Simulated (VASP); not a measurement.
Wanted: the native input for a VASP 6.6.1 run.

```yaml
Task: single point
Functional: PBE
Potentials_or_basis: VASP PAW PBE potentials, release 64 (B)
Cutoff: 520 eV
k_mesh: 1 × 1 × 1
Occupations: gaussian, width 0.005 eV
Spin: collinear spin, ferromagnetic start
Starting_moments: "[1.0] μB"
Dipole_correction: no
Further_INCAR_settings: ALGO = Normal; EDIFF = 1e-06; NBANDS = 12; ISYM = 0
```

The structure of B lies in POSCAR:

```
B
1.0
   15.0000000000      0.0000000000      0.0000000000
    0.0000000000     15.5000000000      0.0000000000
    0.0000000000      0.0000000000     16.0000000000
B
1
Direct
    0.5000000000      0.5000000000      0.5000000000
```

One way to write it, as run:

INCAR

```
PREC = Accurate
ENCUT = 520
EDIFF = 1E-6
ISMEAR = 0
SIGMA = 0.005
LREAL = F
LASPH = T
NELM = 150
ALGO = Normal
ISIF = 2
LWAVE = F
LCHARG = T
ISPIN = 2
MAGMOM = 1
LORBIT = 11
GGA = PE
LELF = T
LVHAR = T
NBANDS = 12
ISYM = 0
```

KPOINTS

```
regular mesh
0
Gamma
  1 1 1
```

Potentials or basis: VASP PAW PBE potentials, release 64 (B).

Run with:

```bash
$ cat potpaw_PBE.64/B/POTCAR > POTCAR
$ mpirun -np 1 vasp_gam > vasp.out
```

Results of the run:

```json
{
 "Gap between the frontier levels": "zero (filled and empty bands touch)",
 "Net moment": "1.00 μB per cell",
 "Site moments": "B +0.42 μB",
 "Valence electrons inside the program's atomic spheres": "B 1.35"
}
```

Run time: 8.3 min on 1 thread of Intel(R) Xeon(R) Platinum 8488C (Sapphire Rapids), with other jobs on the host, peak memory 3.4 GiB.
